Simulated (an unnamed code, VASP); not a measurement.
## Y2Zn in VASP and in the unnamed code

```
Y Zn
1.0
     4.64421    0.00000    0.00000
     0.00000    4.64421    0.00000
     0.00000    0.00000    6.68587
Y Zn
4 2
Cartesian
  0.0000 2.3221 1.3572
  0.0000 2.3221 4.7002
  2.3221 0.0000 1.9857
  2.3221 0.0000 5.3286
  0.0000 0.0000 0.0000
  2.3221 2.3221 3.3429
```

Alike in both runs: task relaxation of cell and atoms; functional PBE; k mesh 4 × 4 × 4; occupations gaussian, width 0.1 eV; no spin polarisation.

|  | VASP | unnamed code |
| --- | --- | --- |
| version | VASP 6.6.1 | unnamed code |
| potentials or method | VASP PAW PBE potentials, release 64 (Y_sv, Zn), cutoff 500 eV | scalar-relativistic, plane waves, PAW |
| valence electrons in the cell | 68 | 68 |

VASP gave:

- gap on the k mesh at the Fermi level, each at its own relaxed structure (eV): none
- relaxed volume (Å³/atom): 28.92
- relaxed length of the cell vector where the two differ most in proportion (Å): 4.936

Question: Which values does the unnamed code return?

Answer: gap on the k mesh at the Fermi level, each at its own relaxed structure (eV): none; relaxed volume (Å³/atom): 29.03; relaxed length of the cell vector where the two differ most in proportion (Å): 4.943.

A gap of «none» marks a metal or a gap that the smearing closes.

Noted on VASP's run: the volume moved by over 15 %.

Wall times: PBE cell relaxation in the unnamed code, 44 s on one thread of Arm Neoverse V1. The times give a sense of scale, and aren't a controlled comparison. The hosts were shared with other jobs. The unnamed code was a development build.
